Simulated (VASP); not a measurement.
# Tc (P6/mmm) in VASP: single point with PBE

Aim: the single point of Tc with PBE.

All numbers are computed with VASP 6.6.1; they aren't measurements. Logs are shortened: lines on timing, memory, paths and dates and some standing lists are left out, and cuts for length are marked.

## Step 1: The cell of the first run

It takes space group P6/mmm (No. 191, hexagonal). Conventional cell: a = 2.740 Å, b = 2.740 Å, c = 4.355 Å, α = 90.00°, β = 90.00°, γ = 120.00°. Within 3.6 Å of Tc (site symmetry 6/mmm) lie 6 Tc at 2.74 Å.

This isn't the form of Tc at room conditions, which is hcp.

## Step 2: Single point, PBE

Input file INCAR:

```
SYSTEM = Tc
PREC = Accurate ; ENCUT = 500
EDIFF = 1E-6 ; ISMEAR = 1
SIGMA = 0.1 ; LREAL = .False.
LASPH = .True. ; NELM = 120
ALGO = Normal ; ISIF = 2
LWAVE = .False. ; LCHARG = .True.
GGA = PE ; LELF = .True.
LVHAR = .True. ; NBANDS = 12
GGA_COMPAT = .False.
```

Input file KPOINTS:

```
Automatic mesh
0
Gamma
  10 10 5
  0 0 0
```

Input file POSCAR:

```
Tc
1.0
    2.7399100000      0.0000000000      0.0000000000
   -1.3699500000      2.3728300000      0.0000000000
    0.0000000000      0.0000000000      4.3554600000
Tc
1
Direct
    0.3333333333      0.6666666667      0.0000000000
```

Potentials or basis: VASP PAW PBE potentials, release 64 (Tc_pv).

The run is started by

```bash
cat potpaw_PBE.64/Tc_pv/POTCAR > POTCAR
mpirun -np 1 vasp_std > vasp.out
```

OUTCAR:

```text
SYSTEM = Tc
   PREC = Accurate
   ENCUT = 500
   EDIFF = 1E-6
   ISMEAR = 1
   LREAL = .False.
   LASPH = .True.
   NELM = 120
   ISIF = 2
   GGA = PE

 ion  position               nearest neighbor table
   1  0.333  0.667  0.000-

  LATTYP: Found a hexagonal cell.
 ALAT       =     2.7399100000
 C/A-ratio  =     1.5896361559

  Lattice vectors:

 A1 = (   2.7399100000,   0.0000000000,   0.0000000000)
 A2 = (  -1.3699500000,   2.3728300000,   0.0000000000)
 A3 = (   0.0000000000,   0.0000000000,   4.3554600000)

Analysis of symmetry for initial positions (statically):
=====================================================================
 Subroutine PRICEL returns:
 Original cell was already a primitive cell.

 Routine SETGRP: Setting up the symmetry group for a
 hexagonal supercell.

 Subroutine GETGRP returns: Found 24 space group operations
 (whereof 12 operations were pure point group operations)
 out of a pool of 24 trial point group operations.

The static configuration has the point symmetry D_3h.
 The point group associated with its full space group is D_6h.

Analysis of symmetry for dynamics (positions and initial velocities):
=====================================================================
 Subroutine PRICEL returns:
 Original cell was already a primitive cell.

 Routine SETGRP: Setting up the symmetry group for a
 hexagonal supercell.

 Subroutine GETGRP returns: Found 24 space group operations
 (whereof 12 operations were pure point group operations)
 out of a pool of 24 trial point group operations.

The dynamic configuration has the point symmetry D_3h.
 The point group associated with its full space group is D_6h.

 Subroutine INISYM returns: Found 24 space group operations
 (whereof 12 operations are pure point group operations),
 and found     1 'primitive' translations

----------------------------------------------------------------------------------------

                                     Primitive cell

  volume of cell :      28.3163

  direct lattice vectors                    reciprocal lattice vectors
     2.739910000  0.000000000  0.000000000     0.364975492  0.210718077  0.000000000
    -1.369950000  2.372830000  0.000000000     0.000000000  0.421437693  0.000000000
     0.000000000  0.000000000  4.355460000     0.000000000  0.000000000  0.229596874

  length of vectors
     2.739910000  2.739906059  4.355460000     0.421437086  0.421437693  0.229596874

  position of ions in fractional coordinates (direct lattice)
     0.333333333  0.666666667  0.000000000

  ion indices of the primitive-cell ions
   primitive index   ion index
                 1           1

----------------------------------------------------------------------------------------

 KPOINTS: Automatic mesh

Automatic generation of k-mesh.
 Grid dimensions read from file:
 generate k-points for:   10   10    5

 Generating k-lattice:

  Cartesian coordinates                     Fractional coordinates (reciprocal lattice)
     0.036497549  0.021071808  0.000000000     0.100000000  0.000000000  0.000000000
     0.000000000  0.042143769  0.000000000     0.000000000  0.100000000  0.000000000
     0.000000000  0.000000000  0.045919375     0.000000000  0.000000000  0.200000000

  Length of vectors
     0.042143709  0.042143769  0.045919375

  Shift w.r.t. Gamma in fractional coordinates (k-lattice)
     0.000000000  0.000000000  0.000000000

 Subroutine IBZKPT returns following result:
 ===========================================

 Found     42 irreducible k-points:

 Following reciprocal coordinates:
            Coordinates               Weight
  0.000000  0.000000  0.000000      1.000000
  0.100000  0.000000  0.000000      6.000000
  0.200000  0.000000  0.000000      6.000000
  0.300000 -0.000000  0.000000      6.000000
  0.400000 -0.000000  0.000000      6.000000
  0.500000 -0.000000  0.000000      3.000000
[... 16 lines left out ...]
  0.300000  0.100000  0.200000     24.000000
  0.400000  0.100000  0.200000     24.000000
 [... further k-points ...]
   k-points           NKPTS =     42   k-points in BZ     NKDIM =     42   number of bands    NBANDS=     12
   number of dos      NEDOS =    301   number of ions     NIONS =      1
   total plane-waves  NPLWV =  12800
   dimension x,y,z NGX =    20 NGY =   20 NGZ =   32
   dimension x,y,z NGXF=    40 NGYF=   40 NGZF=   64
   ions per type =               1
   NGX,Y,Z   is equivalent  to a cutoff of  12.14, 12.14, 12.21 a.u.
   NGXF,Y,Z  is equivalent  to a cutoff of  24.27, 24.27, 24.43 a.u.
 SYSTEM =  Tc
   PREC   = accura    normal or accurate (medium, high low for compatibility)
   ISTART =      0    job   : 0-new  1-cont  2-samecut
   ICHARG =      2    charge: 1-file 2-atom 10-const
   ISPIN  =      1    spin polarized calculation?
   LNONCOLLINEAR =      F non collinear calculations
   LSORBIT =      F    spin-orbit coupling
   LASPH  =      T    aspherical Exc in radial PAW
   ENCUT  =  500.0 eV  36.75 Ry    6.06 a.u.   5.00  5.00  7.94*2*pi/ulx,y,z
   NELM   =    120;   NELMIN=  2; NELMDL= -5     # of ELM steps
   EDIFF  = 0.1E-05   stopping-criterion for ELM
   LREAL  =      F    real-space projection
   EDIFFG = 0.1E-04   stopping-criterion for IOM
   NSW    =      0    number of steps for IOM
   IBRION =     -1    ionic relax: 0-MD 1-quasi-New 2-CG
   NFREE  =      0    steps in history (QN), initial steepest desc. (CG)
   ISIF   =      2    stress and relaxation
   ISYM   =      2    0-nonsym 1-usesym 2-fastsym
   POTIM  = 0.5000    time-step for ionic-motion
   TEBEG  =    0.0;   TEEND  =   0.0 temperature during run
   PSTRESS=    0.0 pullay stress
   NELECT =      13.0000    total number of electrons
   NUPDOWN=      -1.0000    fix difference up-down
   EMIN   =  10.00;   EMAX   =-10.00  energy-range for DOS
   EFERMI =   0.00;   METHOD = LEGACY
   ISMEAR =     1;   SIGMA  =   0.10  broadening in eV -4-tet -1-fermi 0-gaus
   EFERMI_NEDOS =   21; number of points for ismear=-14 and -15
   IALGO  =     38    algorithm
   IMIX   =      4    mixing-type and parameters
     AMIX     =   0.40;   BMIX     =  1.00
     AMIX_MAG =   1.60;   BMIX_MAG =  1.00
  volume/ion in A,a.u.               =      28.32       191.09
  Fermi-wavevector in a.u.,A,eV,Ry     =   1.262923  2.386579 21.700955  1.594975
  Thomas-Fermi vector in A             =   2.396307
   LORBIT       =      0    0 simple, 1 ext, 2 COOP (PROOUT), +10 PAW based schemes
   GGA     = PE    functional components
   LHFCALC =     F    Hartree Fock is set to
   AEXX    =    0.0000 exact exchange contribution
   IVDW    =     0    specifies the selected vdW correction
   LEPSILON=     F    determine dielectric tensor
   LRPA    =     F    only Hartree local field effects (RPA)
 non-spin polarized calculation
 Methfessel and Paxton  Order N= 1 SIGMA  =   0.10
  energy-cutoff  :      500.00
  volume of cell :       28.32
 maximum number of plane-waves:       738
 NGX is ok and might be reduce to    20
   NGX =  9   NGY =  9   NGZ = 15

 number of electron      12.9999997 magnetization

 Free energy of the ion-electron system (eV)
  ---------------------------------------------------
  ext. energy  EPLUGINS =         0.00000000
  ---------------------------------------------------
  free energy    TOTEN  =        -7.80097877 eV

  energy without entropy =       -7.80264525  energy(sigma->0) =       -7.80153427

 E-fermi :   4.1855     XC(G=0):  -9.6659

 val. band max:        4.1765924640   @ k =   0.1000   0.1000   0.2000
 cond. band min:       4.2096065370   @ k =   0.1000   0.1000   0.4000
 fundamental gap:      0.0330140731
 Fermi energy:         4.1855119945

 k-point     1 :       0.0000    0.0000    0.0000
  band No.  band energies     occupation
      1     -34.7966      2.00000
      2     -34.1516      2.00000
      3     -34.1516      2.00000
      4      -0.8859      2.00000
      5       1.7992      2.00000
      6       3.2013      2.00000
      7       3.2014      2.00000
      8       5.6515     -0.00000
      9       5.6515     -0.00000
     10       8.1196      0.00000
     11      13.5761      0.00000
     12      19.9387      0.00000

 k-point     2 :       0.1000    0.0000    0.0000
  band No.  band energies     occupation
      1     -34.7843      2.00000
      2     -34.2409      2.00000
      3     -34.1722      2.00000
      4      -0.4939      2.00000
      5       1.9691      2.00000
      6       2.9617      2.00000
      7       3.5049      2.00000
      8       4.8306     -0.00000
      9       5.5726     -0.00000
     10       9.1190      0.00000
     11      13.6794      0.00000
     12      20.5241      0.00000

 k-point     3 :       0.2000    0.0000    0.0000
  band No.  band energies     occupation
      1     -34.7523      2.00000
      2     -34.4707      2.00000
      3     -34.2259      2.00000
      4       0.4121      2.00000
      5       2.3741      2.00000
      6       2.7265      2.00000
      7       3.6057      2.00000
      8       4.3638     -0.03019
      9       5.3722     -0.00000
     10      10.8644      0.00000
     11      13.9844      0.00000
     12      20.0450      0.00000

 k-point     4 :       0.3000   -0.0000    0.0000
  band No.  band energies     occupation
      1     -34.7474      2.00000
      2     -34.7126      2.00000
      3     -34.2915      2.00000
      4       0.6276      2.00000
      5       2.6076      2.00000
      6       3.0922      2.00000
      7       3.6926      2.00000
      8       5.1356     -0.00000
      9       5.5991     -0.00000
     10      12.6576      0.00000
     11      14.4760      0.00000
     12      16.7656      0.00000

 k-point     5 :       0.4000   -0.0000    0.0000
  band No.  band energies     occupation
      1     -34.9655      2.00000
      2     -34.6803      2.00000
      3     -34.3441      2.00000
      4       0.2789      2.00000
      5       1.9722      2.00000
      6       3.8111      2.00000
      7       4.9523     -0.00000
      8       5.6962     -0.00000
      9       6.8202      0.00000
     10      13.7476      0.00000
     11      14.1468      0.00000
     12      15.1033      0.00000
[... 228 lines left out ...]
      1     -34.7631      2.00000
      2     -34.3937      2.00000
      3     -34.2160      2.00000
      4       0.3160      2.00000
      5       2.4813      2.00000
      6       2.5596      2.00000
      7       3.9388      2.00268
      8       4.1766      1.15030
      9       5.3786     -0.00000
     10       8.7714      0.00000
     11      15.9011      0.00000
     12      21.1505      0.00000

 k-point    22 :       0.2000    0.1000    0.2000
  band No.  band energies     occupation
      1     -34.7272      2.00000
      2     -34.6308      2.00000
      3     -34.2917      2.00000
      4       1.1138      2.00000
      5       2.4210      2.00000
      6       2.6601      2.00000
      7       3.4874      2.00000
      8       5.0591     -0.00000
      9       5.4470     -0.00000
     10      10.0960      0.00000
     11      16.6845      0.00000
     12      18.9476      0.00000

 k-point    23 :       0.3000    0.1000    0.2000
  band No.  band energies     occupation
      1     -34.8617      2.00000
      2     -34.6911      2.00000
      3     -34.3674      2.00000
      4       0.8201      2.00000
      5       2.1109      2.00000
      6       3.7933      2.00000
      7       4.1169      1.90953
      8       4.7483     -0.00000
      9       7.0627      0.00000
     10      11.5274      0.00000
     11      15.5910      0.00000
     12      17.3724      0.00000

 k-point    24 :       0.4000    0.1000    0.2000
  band No.  band energies     occupation
      1     -35.0017      2.00000
      2     -34.6686      2.00000
      3     -34.4138      2.00000
      4       0.5070      2.00000
      5       1.7931      2.00000
      6       4.2801     -0.03710
      7       4.5660     -0.00000
      8       5.5054     -0.00000
      9       8.6412      0.00000
     10      12.0338      0.00000
     11      14.2951      0.00000
     12      16.0616      0.00000

 [... further k-points ...]
[... 5 lines left out ...]
  --------------------------------------------------------------------------------------
  -------------------------------------------------------------------------------------
  Total       -4.4304276     -4.4304214     -1.5232227     -0.0000093     -0.0000000      0.0000000
  in kB     -250.6797626   -250.6794110    -86.1860591     -0.0005282     -0.0000000      0.0000000
  external PRESSURE =    -195.8484109 kB  Pullay stress =       0.0000000 kB

 VOLUME and BASIS-vectors are now :
 -----------------------------------------------------------------------------
  energy-cutoff  :      500.00
  volume of cell :       28.32
      direct lattice vectors                 reciprocal lattice vectors
     2.739910000  0.000000000  0.000000000     0.364975492  0.210718077  0.000000000
    -1.369950000  2.372830000  0.000000000     0.000000000  0.421437693  0.000000000
     0.000000000  0.000000000  4.355460000     0.000000000  0.000000000  0.229596874

 POSITION                                       TOTAL-FORCE (eV/Angst)
 -----------------------------------------------------------------------------------
      0.00000      1.58189      0.00000         0.000000      0.000000      0.000000
 -----------------------------------------------------------------------------------
    total drift:                                0.000000     -0.000000     -0.000000

  FREE ENERGIE OF THE ION-ELECTRON SYSTEM (eV)
  ---------------------------------------------------
  free  energy   TOTEN  =        -7.8009787746 eV

  energy  without entropy=       -7.8026452507  energy(sigma->0) =       -7.80153427
```

Run time: 9.7 s. Hardware: 1 thread of Intel Xeon Platinum 8259CL at 2.50GHz (Skylake/Cascade Lake), shared host; peak memory 0.14 GiB.

What came out:

```yaml
Free_energy: -7.8010 eV
Pressure: -19.6 GPa
Band_gap_on_the_k_mesh: zero (an odd number of electrons rules out a gap without spin polarisation)
```

Stress tensor (GPa, compression positive):
```
-25.07   0.00   0.00
  0.00 -25.07   0.00
  0.00   0.00  -8.62
```

Caveat: the cell stands under tension.
